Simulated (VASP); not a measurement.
# H10C2S in VASP: further runs, part 2 of 2

VASP 6.6.1. Earlier steps stand in the parts before.

## (4) Single point, LDA

File INCAR:

```
ALGO = Normal ; EDIFF = 1E-6
ENCUT = 520 ; GGA_COMPAT = F
ISIF = 2 ; ISMEAR = -1
LASPH = T ; LCHARG = T
LELF = T ; LREAL = Auto
LVHAR = T ; LWAVE = F
NBANDS = 61 ; NELM = 120
PREC = Accurate ; SIGMA = 0.05
```

File KPOINTS:

```
k-points
0
Gamma
  1 1 1
```

File POSCAR:

```
H10C2S
1.0
    8.2327460000      0.0000000000      0.0000000000
    0.0000000000      8.2327460000      0.0000000000
    0.0000000000      0.0000000000      8.2327460000
S H C
3 30 6
Direct
    0.9039146841      0.1156843658      0.1952446972
    0.7216911587      0.5477516250      0.2232062060
    0.6516051874      0.3777840346      0.6338954220
    0.9387997638     -0.0396344063      0.2408673850
    0.8560448725      0.1529015957      0.3514380257
    0.7608275538      0.4048588405      0.1560597157
    0.7371295070      0.6220889118      0.0743129935
    0.7396802962      0.4423797358      0.5121741883
    0.5069632903      0.3863109587      0.5540192786
    0.3056452853      0.1197777752     -0.1278795678
    0.3283594562     -0.0786736285     -0.0383590117
    0.1600073657      0.0577328634      0.0303543921
    0.3598070437      0.1048617314      0.0811029516
    0.5559627371      0.8616930487      0.3612646376
    0.6203519458      0.9836329215      0.5196443568
    0.7654797075      0.8432666330      0.4050774796
    0.6214087013      0.7559324677      0.5315844798
    0.1393338262      0.6467951277      0.2121527860
    0.3475146689      0.6025207142      0.1401719426
    0.2985638085      0.6010023873      0.3494824206
    0.3167229986      0.7798370070      0.2851175051
    0.3276185127      0.0211836974      0.6372843277
    0.1583068395      0.0355652901      0.4975739565
    0.2548602860     -0.1638092564      0.5377428139
    0.3483041989      0.0040205297      0.4182201176
    0.8738153710      0.8110781020      0.6883122594
    0.9317668734      0.6204855585      0.8020653133
    0.8793663742      0.7884003709      0.9031980338
    1.0734935828      0.7824242361      0.7763995148
    0.1627889407      0.3571712282      0.5246730556
    0.0103489164      0.4506515809      0.6391427599
    0.1646230796      0.3242903401      0.7393887775
    0.0142722732      0.2401871745      0.5952934780
    0.2946040118      0.0522668864     -0.0138592883
    0.6419364815      0.8659686574      0.4608547379
    0.2751694271      0.6571683373      0.2347333441
    0.2700921418     -0.0297956478      0.5229360896
    0.9448609249      0.7572685954      0.7910847729
    0.0886459998      0.3478183342      0.6305672494
```

Potentials or basis: VASP PAW LDA potentials, release 64 (S, H, C).

Run with:

```console
cat potpaw_LDA.64/S/POTCAR potpaw_LDA.64/H/POTCAR potpaw_LDA.64/C/POTCAR > POTCAR
mpirun -np 1 vasp_gam > vasp.out
```

OUTCAR:

```text
EDIFF = 1E-6
   ENCUT = 520
   ISIF = 2
   ISMEAR = -1
   LASPH = T
   LREAL = Auto
   NELM = 120
   PREC = Accurate

 ion  position               nearest neighbor table
   1  0.904  0.116  0.195-   4 1.36   5 1.38
   2  0.722  0.548  0.223-   6 1.34   7 1.38
   3  0.652  0.378  0.634-   8 1.35   9 1.36
   4  0.939  0.960  0.241-   1 1.36
   5  0.856  0.153  0.351-   1 1.38
   6  0.761  0.405  0.156-   2 1.34
   7  0.737  0.622  0.074-   2 1.38
[... 331 lines left out ...]
  Total       -2.1127694     -2.6364424     -0.7986538     -0.0538457     -0.2929311      0.0902678
  in kB       -6.0663650     -7.5699798     -2.2931634     -0.1546064     -0.8410888      0.2591846
  external PRESSURE =      -5.3098361 kB  Pullay stress =       0.0000000 kB

 VOLUME and BASIS-vectors are now :
 -----------------------------------------------------------------------------
  energy-cutoff  :      520.00
  volume of cell :      558.00
      direct lattice vectors                 reciprocal lattice vectors
     8.232746000  0.000000000  0.000000000     0.121466155  0.000000000  0.000000000
     0.000000000  8.232746000  0.000000000     0.000000000  0.121466155  0.000000000
     0.000000000  0.000000000  8.232746000     0.000000000  0.000000000  0.121466155

 POSITION                                       TOTAL-FORCE (eV/Angst)
 -----------------------------------------------------------------------------------
      7.44170      0.95240      1.60740        -0.046006     -0.014358      0.696154
      5.94150      4.50950      1.83760        -0.039339      0.519014     -0.394615
      5.36450      3.11020      5.21870        -0.255535     -0.271242      0.253892
      7.72890      7.90645      1.98300        -0.046767      0.196948     -0.113469
      7.04760      1.25880      2.89330         0.075088     -0.095384     -0.463995
      6.26370      3.33310      1.28480         0.090171     -0.455996     -0.131992
[... 31 lines left out ...]
      7.77880      6.23440      6.51280        -1.303120     -1.451620     -0.217414
      0.72980      2.86350      5.19130        -0.100421     -1.724657      0.061575
 -----------------------------------------------------------------------------------
    total drift:                                0.018275     -0.008231      0.001860

  FREE ENERGIE OF THE ION-ELECTRON SYSTEM (eV)
  ---------------------------------------------------
  free  energy   TOTEN  =      -183.4671131750 eV

  energy  without entropy=     -183.4671131750  energy(sigma->0) =     -183.46711318
```

Run time: 26 s. Hardware: 1 thread of Intel Xeon 6975P-C (Granite Rapids), shared host; peak memory 0.4 GiB.

Results:

| Item | Value |
| --- | --- |
| Free energy | -183.4671 eV |
| Pressure | -0.5 GPa |
| Largest force | 3.368 eV/Å |
| Band gap on the k mesh | 4.15 eV |

Forces on the atoms (eV/Å):
```
S   -0.046 -0.014  0.696
S   -0.039  0.519 -0.395
S   -0.256 -0.271  0.254
H   -0.047  0.197 -0.113
H    0.075 -0.095 -0.464
H    0.090 -0.456 -0.132
H   -0.030 -0.122  0.476
H   -0.056  0.145 -0.261
H    0.337  0.100 -0.047
H    0.024  0.208 -0.022
H   -0.171  0.898  0.369
H    1.525 -0.172 -0.770
H    1.423  0.747  1.364
H   -0.347 -0.118 -0.568
H    0.482 -0.146  0.343
H   -0.615  0.678  0.462
H   -0.301  0.040  0.648
H    1.165  0.401  0.070
H    0.405  0.043 -0.385
H    0.101 -1.495  0.837
H   -0.541 -0.459 -1.544
H   -0.445 -0.361 -0.793
H   -0.658 -0.082  0.226
H   -0.007  0.629 -0.246
H    0.001 -0.451  0.343
H    0.303 -0.552  0.321
H    0.056  0.741 -0.802
H    0.607  0.852  0.276
H    0.304  0.468  0.496
H    0.960  0.509 -0.843
H   -0.477  0.945  0.299
H   -0.423  0.075 -0.240
H    0.043  0.169  0.685
C   -2.742 -1.687 -0.988
C    0.945 -0.561 -0.894
C   -1.177  1.490  0.964
C    0.936  0.366  0.535
C   -1.303 -1.452 -0.217
C   -0.100 -1.725  0.062
```

Stress tensor (GPa, compression positive):
```
-0.61 -0.02  0.03
-0.02 -0.76 -0.08
 0.03 -0.08 -0.23
```

Caveat: the k points lie up to 0.76 Å⁻¹ apart.

## (5) The runs side by side

```csv
cell,gap on the mesh (eV),pressure (GPa),largest force (eV/Å)
"as given, atomic positions A",3.95,0.6,3.30
"as given, atomic positions B",4.01,0.5,2.40
"as given, atomic positions C",4.15,-0.5,3.37
```

Alike in all rows: task single point; level LDA; potentials or basis VASP PAW LDA potentials, release 64 (S, H, C); no spin polarisation; k mesh 1 × 1 × 1; cutoff (eV) 520; smearing fermi-dirac 0.05 eV.

Caveats: all runs use coarse meshes.

Absolute energies hang on the potentials; compare differences alone.
